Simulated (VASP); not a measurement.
**PtS2: single point with PBE+D3(BJ)**

Crystal: PtS2.

```xyz
3
Lattice="3.5833 0.0000 0.0000 -1.7916 3.1032 0.0000 0.0000 0.0000 4.6628" Properties=species:S:1:pos:R:3 pbc="T T T"
Pt    0.0043    0.0000    0.0000
S    -0.1162    2.0688    1.2065
S     1.8818    1.0344    3.4564
```

This cell differs from its parent crystal: atoms displaced along several vibrational modes.

```yaml
Program: VASP 6.6.1
Task: single point
Functional: PBE
Dispersion: D3(BJ)
Potentials_or_basis: VASP PAW PBE potentials, release 64 (Pt, S)
Cutoff: 500 eV
k_mesh: 12 × 12 × 8
Occupations: gaussian, width 0.03 eV
Spin: no spin polarisation
Dipole_correction: no
Further_INCAR_settings: ALGO = Normal; EDIFF = 1e-06; NBANDS = 18
```

```yaml
Pressure: 0.7 GPa
Largest_force: 1.200 eV/Å
Band_gap_on_the_k_mesh: zero (bands 11 and 12 overlap by 0.13 eV)
Dispersion_energy_per_atom: -0.451 eV
```

Forces on the atoms (eV/Å):
```
Pt  -0.283  0.056 -0.065
S    1.178 -0.154  0.175
S   -0.895  0.098 -0.110
```

Stress tensor (GPa, compression positive):
```
 1.04 -3.12  6.28
-3.12  0.06 -0.91
 6.28 -0.91  0.91
```

Levels at points of the mesh, in eV from the Fermi level:
| k point | band 9 | band 10 | band 11 | band 12 | band 13 | band 14 |
| --- | --- | --- | --- | --- | --- | --- |
| (0.00, 0.00, 0.00) | -1.88 | -1.22 | 0.13 | 0.88 | 1.60 | 3.69 |
| (0.50, 0.00, 0.00) | -3.50 | -3.27 | -2.92 | 0.52 | 2.59 | 5.45 |
| (0.00, 0.50, 0.00) | -3.61 | -3.37 | -2.85 | 0.83 | 2.27 | 5.49 |
| (0.50, 0.50, 0.00) | -3.66 | -3.54 | -2.81 | 1.16 | 2.12 | 5.19 |
| (0.00, 0.00, 0.50) | -2.11 | -2.01 | -1.47 | 2.14 | 2.45 | 5.31 |
| (0.50, 0.00, 0.50) | -3.14 | -3.07 | -1.19 | 1.04 | 1.80 | 4.66 |
| (0.00, 0.50, 0.50) | -3.19 | -3.08 | -1.37 | 0.75 | 1.82 | 4.79 |
| (0.50, 0.50, 0.50) | -3.22 | -3.11 | -1.74 | 0.59 | 1.67 | 5.18 |

It took 17 min on 1 thread of Oxide Virtual Turin-like Processor, with other jobs on the host, peak memory 0.54 GiB.

Caveat: the cell differs from its parent crystal (atoms displaced along several vibrational modes); spin-orbit coupling is left out, which moves the levels of the heavy elements; forces of over 1 eV/Å act on the atoms, so gaps and moduli don't describe the material at rest.
